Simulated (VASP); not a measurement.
Write the native input for VASP 6.6.1 that does the following.

```
Task                   : single point
Functional             : LDA
Potentials or basis    : VASP PAW LDA potentials, release 64 (Al, O)
Cutoff                 : 520 eV
k mesh                 : 3 × 4 × 1
Occupations            : gaussian, width 0.1 eV
Spin                   : no spin polarisation
Dipole correction      : no
Further INCAR settings : LREAL = Auto; ALGO = Normal; EDIFF = 1e-06; NBANDS = 49
```

The structure of Al20O lies in POSCAR:

```
Al20O
1.0
    8.1000000000      0.0000000000      0.0000000000
    0.0000000000      5.7275650000      0.0000000000
    0.0000000000      0.0000000000     16.7275650000
Al O
20 1
Direct
    0.0000000000      0.0000000000      0.0597816239
    0.5000000000      0.0000000000      0.0597816239
    0.0000000000      0.5000000873      0.0597816239
    0.5000000000      0.5000000873      0.0597816239
    0.2500000000      0.2499999564      0.1453823076
    0.7500000000      0.2499999564      0.1453823076
    0.2500000000      0.7500000436      0.1453823076
    0.7500000000      0.7500000436      0.1453823076
   -0.0044686420      0.0001848953      0.2210021004
    0.5009860494      0.0061092279      0.2266406976
    0.0062003704      0.5023555385      0.2284151339
    0.5029107407      0.5057054787      0.2235486755
    0.2582396296      0.2798698924      0.3155039601
    0.7586243210      0.2575370162      0.3051780699
    0.2572943210      0.7633453309      0.3171721646
    0.7563051852      0.7570611595      0.3044742017
   -0.0316349383      0.0123605756      0.3966469716
    0.5299767901      0.0108087817      0.3862106051
   -0.0251917284      0.5161072812      0.3912130666
    0.5156413580      0.5116514610      0.3833770187
    0.1859000000      1.0274905654      0.3722912450
```

These files were run (other wordings do the same):

INCAR

```
SYSTEM = Al20O
PREC = Accurate ; ENCUT = 520
EDIFF = 1E-6 ; ISMEAR = 0
SIGMA = 0.1 ; LREAL = Auto
LASPH = .TRUE. ; NELM = 80
ALGO = Normal ; ISIF = 2
LWAVE = .FALSE. ; LCHARG = .FALSE.
NBANDS = 49
```

KPOINTS

```
regular mesh
0
G
  3 4 1
  0 0 0
```

Potentials or basis: VASP PAW LDA potentials, release 64 (Al, O).

Run with:

```bash
$ cat potpaw_LDA.64/Al/POTCAR potpaw_LDA.64/O/POTCAR > POTCAR
$ mpirun -np 1 vasp_std > vasp.out
```

It gave:

The largest force is 0.555 eV/Å and the band gap on the k mesh is zero (bands 33 and 34 overlap by 0.40 eV).

Caveat: there is no dipole correction, which matters where the two faces differ.

Run time: 7.2 min on 1 thread of Intel(R) Xeon(R) 6975P-C (Granite Rapids), on a shared host, peak memory 0.62 GiB.
